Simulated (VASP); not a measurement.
# BiSb (Pm-3m) in VASP: single point with LDA

Aim: the single point of BiSb with LDA.

Everything below comes from runs of VASP 6.6.1. Logs are shortened: lines on timing, memory, paths and dates and some standing lists are left out, and cuts for length are marked.

**1. The cell of the first run**

The structure is cubic, space group Pm-3m (No. 221). Conventional cell: a = 3.771 Å, b = 3.771 Å, c = 3.771 Å, α = 90.00°, β = 90.00°, γ = 90.00°. Within 4.3 Å of Sb (site symmetry m-3m) lie 8 Bi at 3.27 Å and 6 Sb at 3.77 Å. Within 4.3 Å of Bi (site symmetry m-3m) lie 8 Sb at 3.27 Å and 6 Bi at 3.77 Å.

**2. Single point, LDA**

INCAR reads:

```
SYSTEM = BiSb
ALGO = Normal
EDIFF = 1E-6
ENCUT = 500
GGA_COMPAT = .FALSE.
ISIF = 2
ISMEAR = 0
LASPH = .TRUE.
LCHARG = .FALSE.
LREAL = .FALSE.
LWAVE = .FALSE.
NBANDS = 22
NELM = 120
PREC = Accurate
SIGMA = 0.05
```

KPOINTS reads:

```
k-points
0
G
  4 4 4
  0 0 0
```

POSCAR reads:

```
BiSb
1.0
    3.7707833675      0.0000000000      0.0000000000
    0.0000000000      3.7707833675      0.0000000000
    0.0000000000      0.0000000000      3.7707833675
Sb Bi
1 1
Direct
    0.0000000000      0.0000000000      0.0000000000
    0.5000000000      0.5000000000      0.5000000000
```

Potentials or basis: VASP PAW LDA potentials, release 64 (Sb_d_GW, Bi_d).

Started as:

```sh
cat potpaw_LDA.64/Sb_d_GW/POTCAR potpaw_LDA.64/Bi_d/POTCAR > POTCAR
mpirun -np 1 vasp_std > vasp.out
```

OUTCAR:

```text
SYSTEM = BiSb
   EDIFF = 1E-6
   ENCUT = 500
   ISIF = 2
   ISMEAR = 0
   LASPH = .TRUE.
   LREAL = .FALSE.
   NELM = 120
   PREC = Accurate

 ion  position               nearest neighbor table
   1  0.000  0.000  0.000-   2 3.27   2 3.27   2 3.27   2 3.27   2 3.27   2 3.27   2 3.27   2 3.27

   2  0.500  0.500  0.500-   1 3.27   1 3.27   1 3.27   1 3.27   1 3.27   1 3.27   1 3.27   1 3.27

  LATTYP: Found a simple cubic cell.
 ALAT       =     3.7707833675

  Lattice vectors:

 A1 = (   3.7707833675,   0.0000000000,   0.0000000000)
 A2 = (   0.0000000000,   3.7707833675,   0.0000000000)
 A3 = (   0.0000000000,   0.0000000000,   3.7707833675)

Analysis of symmetry for initial positions (statically):
=====================================================================
 Subroutine PRICEL returns:
 Original cell was already a primitive cell.

 Routine SETGRP: Setting up the symmetry group for a
 simple cubic supercell.

 Subroutine GETGRP returns: Found 48 space group operations
 (whereof 48 operations were pure point group operations)
 out of a pool of 48 trial point group operations.

The static configuration has the point symmetry O_h .

Analysis of symmetry for dynamics (positions and initial velocities):
=====================================================================
 Subroutine PRICEL returns:
 Original cell was already a primitive cell.

 Routine SETGRP: Setting up the symmetry group for a
 simple cubic supercell.

 Subroutine GETGRP returns: Found 48 space group operations
 (whereof 48 operations were pure point group operations)
 out of a pool of 48 trial point group operations.

The dynamic configuration has the point symmetry O_h .

 Subroutine INISYM returns: Found 48 space group operations
 (whereof 48 operations are pure point group operations),
 and found     1 'primitive' translations

----------------------------------------------------------------------------------------

                                     Primitive cell

  volume of cell :      53.6160

  direct lattice vectors                    reciprocal lattice vectors
     3.770783367  0.000000000  0.000000000     0.265196884  0.000000000  0.000000000
     0.000000000  3.770783367  0.000000000     0.000000000  0.265196884  0.000000000
     0.000000000  0.000000000  3.770783367     0.000000000  0.000000000  0.265196884

  length of vectors
     3.770783367  3.770783367  3.770783367     0.265196884  0.265196884  0.265196884

  position of ions in fractional coordinates (direct lattice)
     0.000000000  0.000000000  0.000000000
     0.500000000  0.500000000  0.500000000

  ion indices of the primitive-cell ions
   primitive index   ion index
                 1           1
                 2           2

----------------------------------------------------------------------------------------

 KPOINTS: k-points

Automatic generation of k-mesh.
 Grid dimensions read from file:
 generate k-points for:    4    4    4

 Generating k-lattice:

  Cartesian coordinates                     Fractional coordinates (reciprocal lattice)
     0.066299221  0.000000000  0.000000000     0.250000000  0.000000000  0.000000000
     0.000000000  0.066299221  0.000000000     0.000000000  0.250000000  0.000000000
     0.000000000  0.000000000  0.066299221     0.000000000  0.000000000  0.250000000

  Length of vectors
     0.066299221  0.066299221  0.066299221

  Shift w.r.t. Gamma in fractional coordinates (k-lattice)
     0.000000000  0.000000000  0.000000000

 Subroutine IBZKPT returns following result:
 ===========================================

 Found     10 irreducible k-points:

 Following reciprocal coordinates:
            Coordinates               Weight
  0.000000  0.000000  0.000000      1.000000
  0.250000  0.000000  0.000000      6.000000
  0.500000  0.000000  0.000000      3.000000
  0.250000  0.250000  0.000000     12.000000
  0.500000  0.250000  0.000000     12.000000
  0.500000  0.500000  0.000000      3.000000
  0.250000  0.250000  0.250000      8.000000
  0.500000  0.250000  0.250000     12.000000
  0.500000  0.500000  0.250000      6.000000
  0.500000  0.500000  0.500000      1.000000
   k-points           NKPTS =     10   k-points in BZ     NKDIM =     10   number of bands    NBANDS=     22
   number of dos      NEDOS =    301   number of ions     NIONS =      2
   total plane-waves  NPLWV =  21952
   dimension x,y,z NGX =    28 NGY =   28 NGZ =   28
   dimension x,y,z NGXF=    56 NGYF=   56 NGZF=   56
   ions per type =               1   1
   NGX,Y,Z   is equivalent  to a cutoff of  12.34, 12.34, 12.34 a.u.
   NGXF,Y,Z  is equivalent  to a cutoff of  24.69, 24.69, 24.69 a.u.
 SYSTEM =  BiSb
   PREC   = accura    normal or accurate (medium, high low for compatibility)
   ISTART =      0    job   : 0-new  1-cont  2-samecut
   ICHARG =      2    charge: 1-file 2-atom 10-const
   ISPIN  =      1    spin polarized calculation?
   LNONCOLLINEAR =      F non collinear calculations
   LSORBIT =      F    spin-orbit coupling
   LASPH  =      T    aspherical Exc in radial PAW
   ENCUT  =  500.0 eV  36.75 Ry    6.06 a.u.   6.88  6.88  6.88*2*pi/ulx,y,z
   NELM   =    120;   NELMIN=  2; NELMDL= -5     # of ELM steps
   EDIFF  = 0.1E-05   stopping-criterion for ELM
   LREAL  =      F    real-space projection
   EDIFFG = 0.1E-04   stopping-criterion for IOM
   NSW    =      0    number of steps for IOM
   IBRION =     -1    ionic relax: 0-MD 1-quasi-New 2-CG
   NFREE  =      0    steps in history (QN), initial steepest desc. (CG)
   ISIF   =      2    stress and relaxation
   ISYM   =      2    0-nonsym 1-usesym 2-fastsym
   POTIM  = 0.5000    time-step for ionic-motion
   TEBEG  =    0.0;   TEEND  =   0.0 temperature during run
   PSTRESS=    0.0 pullay stress
   NELECT =      30.0000    total number of electrons
   NUPDOWN=      -1.0000    fix difference up-down
   EMIN   =  10.00;   EMAX   =-10.00  energy-range for DOS
   EFERMI =   0.00;   METHOD = LEGACY
   ISMEAR =     0;   SIGMA  =   0.05  broadening in eV -4-tet -1-fermi 0-gaus
   EFERMI_NEDOS =   21; number of points for ismear=-14 and -15
   IALGO  =     38    algorithm
   IMIX   =      4    mixing-type and parameters
     AMIX     =   0.40;   BMIX     =  1.00
     AMIX_MAG =   1.60;   BMIX_MAG =  1.00
  volume/ion in A,a.u.               =      26.81       180.91
  Fermi-wavevector in a.u.,A,eV,Ry     =   1.349016  2.549270 24.760472  1.819843
  Thomas-Fermi vector in A             =   2.476637
   LORBIT       =      0    0 simple, 1 ext, 2 COOP (PROOUT), +10 PAW based schemes
   GGA     = CA    functional components
   LHFCALC =     F    Hartree Fock is set to
   AEXX    =    0.0000 exact exchange contribution
   IVDW    =     0    specifies the selected vdW correction
   LEPSILON=     F    determine dielectric tensor
   LRPA    =     F    only Hartree local field effects (RPA)
 non-spin polarized calculation
 Gauss-broadening in eV      SIGMA  =   0.05
  energy-cutoff  :      500.00
  volume of cell :       53.62
 maximum number of plane-waves:      1406
 NGX is ok and might be reduce to    28

 number of electron      30.0000023 magnetization

 Free energy of the ion-electron system (eV)
  ---------------------------------------------------
  ext. energy  EPLUGINS =         0.00000000
  ---------------------------------------------------
  free energy    TOTEN  =        -9.20016324 eV

  energy without entropy =       -9.20016324  energy(sigma->0) =       -9.20016324

 E-fermi :   7.6500     XC(G=0): -11.0652

 val. band max:        7.3797953206   @ k =   0.2500   0.2500   0.0000
 cond. band min:       7.9046953733   @ k =   0.5000   0.0000   0.0000
 fundamental gap:      0.5249000526
 Fermi energy:         7.6499865113

 k-point     1 :       0.0000    0.0000    0.0000
  band No.  band energies     occupation
      1     -21.1024      2.00000
      2     -21.1024      2.00000
      3     -21.0867      2.00000
      4     -21.0867      2.00000
      5     -21.0867      2.00000
      6     -15.1457      2.00000
[... 14 lines left out ...]
     21      19.0491      0.00000
     22      19.0538      0.00000

 k-point     2 :       0.2500    0.0000    0.0000
  band No.  band energies     occupation
      1     -21.1018      2.00000
      2     -21.0914      2.00000
      3     -21.0894      2.00000
      4     -21.0894      2.00000
      5     -21.0860      2.00000
      6     -15.1447      2.00000
[... 14 lines left out ...]
     21      16.0927      0.00000
     22      18.5344      0.00000

 k-point     3 :       0.5000    0.0000    0.0000
  band No.  band energies     occupation
      1     -21.1012      2.00000
      2     -21.0921      2.00000
      3     -21.0921      2.00000
      4     -21.0853      2.00000
      5     -21.0805      2.00000
      6     -15.1438      2.00000
[... 14 lines left out ...]
     21      20.3981      0.00000
     22      20.5032      0.00000

 k-point     4 :       0.2500    0.2500    0.0000
  band No.  band energies     occupation
      1     -21.0963      2.00000
      2     -21.0928      2.00000
      3     -21.0897      2.00000
      4     -21.0887      2.00000
      5     -21.0857      2.00000
      6     -15.1272      2.00000
[... 14 lines left out ...]
     21      15.7403      0.00000
     22      16.4717      0.00000

 k-point     5 :       0.5000    0.2500    0.0000
  band No.  band energies     occupation
      1     -21.0963      2.00000
      2     -21.0945      2.00000
      3     -21.0924      2.00000
      4     -21.0890      2.00000
      5     -21.0761      2.00000
      6     -15.1216      2.00000
[... 14 lines left out ...]
     21      17.0619      0.00000
     22      17.2963      0.00000

 k-point     6 :       0.5000    0.5000    0.0000
  band No.  band energies     occupation
      1     -21.1005      2.00000
      2     -21.0928      2.00000
      3     -21.0928      2.00000
      4     -21.0906      2.00000
      5     -21.0689      2.00000
      6     -15.1304      2.00000
[... 14 lines left out ...]
     21      15.5277      0.00000
     22      15.5277      0.00000

 k-point     7 :       0.2500    0.2500    0.2500
  band No.  band energies     occupation
      1     -21.0927      2.00000
      2     -21.0925      2.00000
      3     -21.0925      2.00000
      4     -21.0854      2.00000
      5     -21.0854      2.00000
      6     -15.0996      2.00000
[... 14 lines left out ...]
     21      16.4953      0.00000
     22      18.8767      0.00000

 k-point     8 :       0.5000    0.2500    0.2500
  band No.  band energies     occupation
      1     -21.0966      2.00000
      2     -21.0953      2.00000
      3     -21.0923      2.00000
      4     -21.0851      2.00000
      5     -21.0744      2.00000
      6     -15.1111      2.00000
[... 14 lines left out ...]
     21      17.5236      0.00000
     22      18.3224      0.00000

 k-point     9 :       0.5000    0.5000    0.2500
  band No.  band energies     occupation
      1     -21.0995      2.00000
      2     -21.0956      2.00000
      3     -21.0956      2.00000
      4     -21.0796      2.00000
      5     -21.0687      2.00000
      6     -15.1268      2.00000
[... 14 lines left out ...]
     21      19.5876      0.00000
     22      19.5876      0.00000

 k-point    10 :       0.5000    0.5000    0.5000
  band No.  band energies     occupation
      1     -21.0985      2.00000
      2     -21.0985      2.00000
      3     -21.0985      2.00000
      4     -21.0685      2.00000
      5     -21.0685      2.00000
      6     -15.1232      2.00000
[... 14 lines left out ...]
     21      24.0939      0.00000
     22      24.6240      0.00000

------------------------ aborting loop because EDIFF is reached ----------------------------------------

  FORCE on cell =-STRESS in cart. coord.  units (eV):
  Direction    XX          YY          ZZ          XY          YZ          ZX
  --------------------------------------------------------------------------------------
  -------------------------------------------------------------------------------------
  Total        0.6807737      0.6807737      0.6807737      0.0000000      0.0000000     -0.0000000
  in kB       20.3431692     20.3431692     20.3431692      0.0000000      0.0000000     -0.0000000
  external PRESSURE =      20.3431692 kB  Pullay stress =       0.0000000 kB

 VOLUME and BASIS-vectors are now :
 -----------------------------------------------------------------------------
  energy-cutoff  :      500.00
  volume of cell :       53.62
      direct lattice vectors                 reciprocal lattice vectors
     3.770783367  0.000000000  0.000000000     0.265196884  0.000000000  0.000000000
     0.000000000  3.770783367  0.000000000     0.000000000  0.265196884  0.000000000
     0.000000000  0.000000000  3.770783367     0.000000000  0.000000000  0.265196884

 POSITION                                       TOTAL-FORCE (eV/Angst)
 -----------------------------------------------------------------------------------
      0.00000      0.00000      0.00000         0.000000      0.000000      0.000000
      1.88539      1.88539      1.88539         0.000000      0.000000      0.000000
 -----------------------------------------------------------------------------------
    total drift:                                0.000000      0.000000      0.000000

  FREE ENERGIE OF THE ION-ELECTRON SYSTEM (eV)
  ---------------------------------------------------
  free  energy   TOTEN  =        -9.2001632423 eV

  energy  without entropy=       -9.2001632423  energy(sigma->0) =       -9.20016324
```

Wall time 8.9 s (1 thread of AMD EPYC 7R13 (Zen 3), shared host); peak memory 0.12 GiB.

Results:

| Item | Value |
| --- | --- |
| Free energy | -9.2002 eV |
| Pressure | 2.0 GPa |
| Band gap on the k mesh | zero (bands 15 and 16 overlap by 4.20 eV) |

Caveat: the k points lie up to 0.42 Å⁻¹ apart, too coarse for converged energies and pressures of a metal; spin-orbit coupling is left out, which moves the levels of the heavy elements.

The gap in the log of VASP goes by the Fermi energy; the results here count the filled bands.